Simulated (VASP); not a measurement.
Set up this calculation in VASP 6.6.1, as the native input.

```
Task                   : single point
Functional             : LDA
Potentials or basis    : VASP PAW LDA potentials, release 64 (C)
Cutoff                 : 600 eV
k mesh                 : 9 × 9 × 3
Occupations            : gaussian, width 0.4 eV
Spin                   : no spin polarisation
Dipole correction      : no
Further INCAR settings : ALGO = Normal; EDIFF = 1e-06; NBANDS = 16
```

The structure of C lies in POSCAR:

```
C
1.0
    1.2280479700     -2.1270618200      0.0000000000
    1.2280479700      2.1270618200      0.0000000000
    0.0000000000      0.0000000000      7.1732677600
C
4
Direct
    0.0833794600      0.9166205400      0.7531376000
    0.5833794600      0.4166205400      0.2468624000
    0.9166205400      0.0833794600      0.2468624000
    0.4166205400      0.5833794600      0.7531376000
```

One way to write it, as run:

INCAR

```
  ALGO = Normal
  EDIFF = 1E-6
  ENCUT = 600
  GGA = CA
  GGA_COMPAT = F
  ISIF = 2
  ISMEAR = 0
  LASPH = T
  LCHARG = F
  LREAL = F
  LWAVE = F
  NBANDS = 16
  NELM = 120
  PREC = Accurate
  SIGMA = 0.4
```

KPOINTS

```
k-points
0
Gamma
  9 9 3
```

Potentials or basis: VASP PAW LDA potentials, release 64 (C).

Launch:

```sh
$ cat potpaw_LDA.64/C/POTCAR > POTCAR
$ mpirun -np 1 vasp_std > vasp.out
```

Results of the run:

```yaml
Pressure: -3.6 GPa
Largest_force: 0.018 eV/Å
```

Caveat: the cell stands under tension; so wide a smearing shifts energies and pressures.

Run time: 15 s on 1 thread of Intel(R) Xeon(R) Platinum 8488C (Sapphire Rapids), on a shared host, peak memory 0.15 GiB.
